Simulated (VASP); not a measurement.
# MoS2 in VASP: single point with PBEsol

Aim: the single point of MoS2 with PBEsol.

All numbers are computed with VASP 6.6.1; they aren't measurements. Logs are shortened: lines on timing, memory, paths and dates and some standing lists are left out, and cuts for length are marked.

## Step 1: The cell of the first run

The cell holds a sheet with vacuum, 3 atoms: a = 3.160 Å, b = 3.160 Å, c = 18.000 Å, α = 90.00°, β = 90.00°, γ = 120.00°.

## Step 2: Single point, PBEsol

Input file INCAR:

```
SYSTEM = MoS2
ALGO = Normal
EDIFF = 1E-6
ENCUT = 400
GGA = PS
GGA_COMPAT = .FALSE.
ISIF = 2
ISMEAR = 0
LASPH = .TRUE.
LCHARG = .FALSE.
LREAL = .FALSE.
LWAVE = .FALSE.
NBANDS = 20
NELM = 120
NELMDL = -8
PREC = Accurate
SIGMA = 0.05
```

Input file KPOINTS:

```
k-points
0
G
  12 12 1
  0 0 0
```

Input file POSCAR:

```
MoS2
1.0
    3.1600000000      0.0000000000      0.0000000000
   -1.5800000000      2.7366402760      0.0000000000
    0.0000000000      0.0000000000     18.0000000000
Mo S
1 2
Direct
    0.0000000000      0.0000000000      0.5000000000
    0.3333333333      0.6666666667      0.5862036280
    0.3333333333      0.6666666667      0.4137963720
```

Potentials or basis: VASP PAW PBE potentials, release 64 (Mo_sv, S).

Command:

```
> cat potpaw_PBE.64/Mo_sv/POTCAR potpaw_PBE.64/S/POTCAR > POTCAR
> mpirun -np 1 vasp_std > vasp.out
```

OUTCAR:

```text
SYSTEM = MoS2
   EDIFF = 1E-6
   ENCUT = 400
   GGA = PS
   ISIF = 2
   ISMEAR = 0
   LASPH = .TRUE.
   LREAL = .FALSE.
   NELM = 120
   NELMDL = -8
   PREC = Accurate

 ion  position               nearest neighbor table
   1  0.000  0.000  0.500-   2 2.40   3 2.40   2 2.40   3 2.40   2 2.40   3 2.40
   2  0.333  0.667  0.586-   1 2.40   1 2.40   1 2.40
   3  0.333  0.667  0.414-   1 2.40   1 2.40   1 2.40

  LATTYP: Found a hexagonal cell.
 ALAT       =     3.1600000000
 C/A-ratio  =     5.6962025316

  Lattice vectors:

 A1 = (   3.1600000000,   0.0000000000,   0.0000000000)
 A2 = (  -1.5800000000,   2.7366402760,   0.0000000000)
 A3 = (   0.0000000000,   0.0000000000,  18.0000000000)

Analysis of symmetry for initial positions (statically):
=====================================================================
 Subroutine PRICEL returns:
 Original cell was already a primitive cell.

 Routine SETGRP: Setting up the symmetry group for a
 hexagonal supercell.

 Subroutine GETGRP returns: Found 12 space group operations
 (whereof 12 operations were pure point group operations)
 out of a pool of 24 trial point group operations.

The static configuration has the point symmetry D_3h.

Analysis of symmetry for dynamics (positions and initial velocities):
=====================================================================
 Subroutine PRICEL returns:
 Original cell was already a primitive cell.

 Routine SETGRP: Setting up the symmetry group for a
 hexagonal supercell.

 Subroutine GETGRP returns: Found 12 space group operations
 (whereof 12 operations were pure point group operations)
 out of a pool of 24 trial point group operations.

The dynamic configuration has the point symmetry D_3h.

 Subroutine INISYM returns: Found 12 space group operations
 (whereof 12 operations are pure point group operations),
 and found     1 'primitive' translations

----------------------------------------------------------------------------------------

                                     Primitive cell

  volume of cell :     155.6601

  direct lattice vectors                    reciprocal lattice vectors
     3.160000000  0.000000000  0.000000000     0.316455696  0.182705781  0.000000000
    -1.580000000  2.736640276  0.000000000     0.000000000  0.365411563  0.000000000
     0.000000000  0.000000000 18.000000000     0.000000000  0.000000000  0.055555556

  length of vectors
     3.160000000  3.160000000 18.000000000     0.365411563  0.365411563  0.055555556

  position of ions in fractional coordinates (direct lattice)
     0.000000000  0.000000000  0.500000000
     0.333333333  0.666666667  0.586203628
     0.333333333  0.666666667  0.413796372

  ion indices of the primitive-cell ions
   primitive index   ion index
                 1           1
                 2           2
                 3           3

----------------------------------------------------------------------------------------

 KPOINTS: k-points

Automatic generation of k-mesh.
 Grid dimensions read from file:
 generate k-points for:   12   12    1

 Generating k-lattice:

  Cartesian coordinates                     Fractional coordinates (reciprocal lattice)
     0.026371308  0.015225482  0.000000000     0.083333333  0.000000000  0.000000000
     0.000000000  0.030450964  0.000000000     0.000000000  0.083333333  0.000000000
     0.000000000  0.000000000  0.055555556     0.000000000  0.000000000  1.000000000

  Length of vectors
     0.030450964  0.030450964  0.055555556

  Shift w.r.t. Gamma in fractional coordinates (k-lattice)
     0.000000000  0.000000000  0.000000000

 Subroutine IBZKPT returns following result:
 ===========================================

 Found     19 irreducible k-points:

 Following reciprocal coordinates:
            Coordinates               Weight
  0.000000  0.000000  0.000000      1.000000
  0.083333 -0.000000  0.000000      6.000000
  0.166667  0.000000  0.000000      6.000000
  0.250000  0.000000  0.000000      6.000000
  0.333333 -0.000000  0.000000      6.000000
  0.416667  0.000000  0.000000      6.000000
[... 11 lines left out ...]
  0.333333  0.250000  0.000000     12.000000
  0.333333  0.333333  0.000000      2.000000
   k-points           NKPTS =     19   k-points in BZ     NKDIM =     19   number of bands    NBANDS=     20
   number of dos      NEDOS =    301   number of ions     NIONS =      3
   total plane-waves  NPLWV =  69120
   dimension x,y,z NGX =    24 NGY =   24 NGZ =  120
   dimension x,y,z NGXF=    48 NGYF=   48 NGZF=  240
   ions per type =               1   2
   NGX,Y,Z   is equivalent  to a cutoff of  12.63, 12.63, 11.08 a.u.
   NGXF,Y,Z  is equivalent  to a cutoff of  25.25, 25.25, 22.17 a.u.
 SYSTEM =  MoS2
   PREC   = accura    normal or accurate (medium, high low for compatibility)
   ISTART =      0    job   : 0-new  1-cont  2-samecut
   ICHARG =      2    charge: 1-file 2-atom 10-const
   ISPIN  =      1    spin polarized calculation?
   LNONCOLLINEAR =      F non collinear calculations
   LSORBIT =      F    spin-orbit coupling
   LASPH  =      T    aspherical Exc in radial PAW
   ENCUT  =  400.0 eV  29.40 Ry    5.42 a.u.   5.15  5.15 29.35*2*pi/ulx,y,z
   NELM   =    120;   NELMIN=  2; NELMDL= -8     # of ELM steps
   EDIFF  = 0.1E-05   stopping-criterion for ELM
   LREAL  =      F    real-space projection
   EDIFFG = 0.1E-04   stopping-criterion for IOM
   NSW    =      0    number of steps for IOM
   IBRION =     -1    ionic relax: 0-MD 1-quasi-New 2-CG
   NFREE  =      0    steps in history (QN), initial steepest desc. (CG)
   ISIF   =      2    stress and relaxation
   ISYM   =      2    0-nonsym 1-usesym 2-fastsym
   POTIM  = 0.5000    time-step for ionic-motion
   TEBEG  =    0.0;   TEEND  =   0.0 temperature during run
   PSTRESS=    0.0 pullay stress
   NELECT =      26.0000    total number of electrons
   NUPDOWN=      -1.0000    fix difference up-down
   EMIN   =  10.00;   EMAX   =-10.00  energy-range for DOS
   EFERMI =   0.00;   METHOD = LEGACY
   ISMEAR =     0;   SIGMA  =   0.05  broadening in eV -4-tet -1-fermi 0-gaus
   EFERMI_NEDOS =   21; number of points for ismear=-14 and -15
   IALGO  =     38    algorithm
   IMIX   =      4    mixing-type and parameters
     AMIX     =   0.40;   BMIX     =  1.00
     AMIX_MAG =   1.60;   BMIX_MAG =  1.00
  volume/ion in A,a.u.               =      51.89       350.15
  Fermi-wavevector in a.u.,A,eV,Ry     =   0.901585  1.703749 11.059579  0.812856
  Thomas-Fermi vector in A             =   2.024684
   LORBIT       =      0    0 simple, 1 ext, 2 COOP (PROOUT), +10 PAW based schemes
   GGA     = PS    functional components
   LHFCALC =     F    Hartree Fock is set to
   AEXX    =    0.0000 exact exchange contribution
   IVDW    =     0    specifies the selected vdW correction
   LEPSILON=     F    determine dielectric tensor
   LRPA    =     F    only Hartree local field effects (RPA)
 non-spin polarized calculation
 Gauss-broadening in eV      SIGMA  =   0.05
  energy-cutoff  :      400.00
  volume of cell :      155.66
 maximum number of plane-waves:      2847
 NGX is ok and might be reduce to    24

 number of electron      26.0000000 magnetization

 Free energy of the ion-electron system (eV)
  ---------------------------------------------------
  ext. energy  EPLUGINS =         0.00000000
  ---------------------------------------------------
  free energy    TOTEN  =       -23.41973287 eV

  energy without entropy =      -23.41973287  energy(sigma->0) =      -23.41973287

 E-fermi :  -1.2780     XC(G=0):  -4.2771

 val. band max:       -1.5952607155   @ k =   0.0000   0.0000   0.0000
 cond. band min:       0.1370779402   @ k =   0.3333   0.3333   0.0000
 fundamental gap:      1.7323386558
 Fermi energy:        -1.2779551148

 k-point     1 :       0.0000    0.0000    0.0000
  band No.  band energies     occupation
      1     -62.3013      2.00000
      2     -36.5030      2.00000
      3     -36.2639      2.00000
      4     -36.2639      2.00000
      5     -15.7581      2.00000
      6     -14.3868      2.00000
[... 12 lines left out ...]
     19       4.1818      0.00000
     20       4.6489      0.00000

 k-point     2 :       0.0833   -0.0000    0.0000
  band No.  band energies     occupation
      1     -62.2985      2.00000
      2     -36.4974      2.00000
      3     -36.2919      2.00000
      4     -36.2701      2.00000
      5     -15.6509      2.00000
      6     -14.3438      2.00000
[... 12 lines left out ...]
     19       4.3186      0.00000
     20       5.0376      0.00000

 k-point     3 :       0.1667    0.0000    0.0000
  band No.  band energies     occupation
      1     -62.2908      2.00000
      2     -36.4822      2.00000
      3     -36.3681      2.00000
      4     -36.2874      2.00000
      5     -15.3460      2.00000
      6     -14.2218      2.00000
[... 12 lines left out ...]
     19       4.7158      0.00000
     20       5.5840      0.00000

 k-point     4 :       0.2500    0.0000    0.0000
  band No.  band energies     occupation
      1     -62.2803      2.00000
      2     -36.4711      2.00000
      3     -36.4615      2.00000
      4     -36.3111      2.00000
      5     -14.8942      2.00000
      6     -14.0424      2.00000
[... 12 lines left out ...]
     19       5.3284      0.00000
     20       6.1591      0.00000

 k-point     5 :       0.3333   -0.0000    0.0000
  band No.  band energies     occupation
      1     -62.2698      2.00000
      2     -36.5722      2.00000
      3     -36.4407      2.00000
      4     -36.3347      2.00000
      5     -14.3860      2.00000
      6     -13.8450      2.00000
[... 12 lines left out ...]
     19       5.9734      0.00000
     20       6.3614      0.00000
[... 238 lines left out ...]
      6     -13.5457      2.00000
[... 12 lines left out ...]
     19       7.6258      0.00000
     20       7.6563      0.00000

 k-point    17 :       0.2500    0.2500    0.0000
  band No.  band energies     occupation
      1     -62.2593      2.00000
      2     -36.5970      2.00000
      3     -36.4358      2.00000
      4     -36.4199      2.00000
      5     -13.8198      2.00000
      6     -13.5988      2.00000
[... 12 lines left out ...]
     19       6.8435      0.00000
     20       7.1684      0.00000

 k-point    18 :       0.3333    0.2500    0.0000
  band No.  band energies     occupation
      1     -62.2554      2.00000
      2     -36.6020      2.00000
      3     -36.4765      2.00000
      4     -36.4122      2.00000
      5     -13.5894      2.00000
      6     -13.4975      2.00000
[... 12 lines left out ...]
     19       6.6816      0.00000
     20       7.7789      0.00000

 k-point    19 :       0.3333    0.3333    0.0000
  band No.  band energies     occupation
      1     -62.2540      2.00000
      2     -36.5718      2.00000
      3     -36.5238      2.00000
      4     -36.4095      2.00000
      5     -13.5064      2.00000
      6     -13.4545      2.00000
[... 12 lines left out ...]
     19       6.0593      0.00000
     20       8.0730      0.00000

------------------------ aborting loop because EDIFF is reached ----------------------------------------

  FORCE on cell =-STRESS in cart. coord.  units (eV):
  Direction    XX          YY          ZZ          XY          YZ          ZX
  --------------------------------------------------------------------------------------
  -------------------------------------------------------------------------------------
  Total       -0.6536590     -0.6536590     -0.0982566      0.0000000     -0.0000000      0.0000000
  in kB       -6.7279773     -6.7279773     -1.0113348      0.0000000     -0.0000000      0.0000000
  external PRESSURE =      -4.8224298 kB  Pullay stress =       0.0000000 kB

 VOLUME and BASIS-vectors are now :
 -----------------------------------------------------------------------------
  energy-cutoff  :      400.00
  volume of cell :      155.66
      direct lattice vectors                 reciprocal lattice vectors
     3.160000000  0.000000000  0.000000000     0.316455696  0.182705781  0.000000000
    -1.580000000  2.736640276  0.000000000     0.000000000  0.365411563  0.000000000
     0.000000000  0.000000000 18.000000000     0.000000000  0.000000000  0.055555556

 POSITION                                       TOTAL-FORCE (eV/Angst)
 -----------------------------------------------------------------------------------
      0.00000      0.00000      9.00000         0.000000      0.000000      0.000000
     -0.00000      1.82443     10.55167         0.000000      0.000000      0.004724
     -0.00000      1.82443      7.44833        -0.000000     -0.000000     -0.004724
 -----------------------------------------------------------------------------------
    total drift:                                0.000000     -0.000000     -0.000000

  FREE ENERGIE OF THE ION-ELECTRON SYSTEM (eV)
  ---------------------------------------------------
  free  energy   TOTEN  =       -23.4197328680 eV

  energy  without entropy=      -23.4197328680  energy(sigma->0) =      -23.41973287
```

It took 51 s on 1 thread of Intel Xeon 8481C, shared host; peak memory 0.25 GiB.

What came out:

```yaml
Free_energy: -23.4197 eV
Largest_force: 0.005 eV/Å
Band_gap_on_the_k_mesh: 1.73 eV (least direct gap 1.74 eV)
```

Forces on the atoms (eV/Å):
```
Mo   0.000  0.000  0.000
S    0.000  0.000  0.005
S    0.000  0.000 -0.005
```

Caveat: the PAW data sets were made with another functional, which shifts forces and pressure a little.
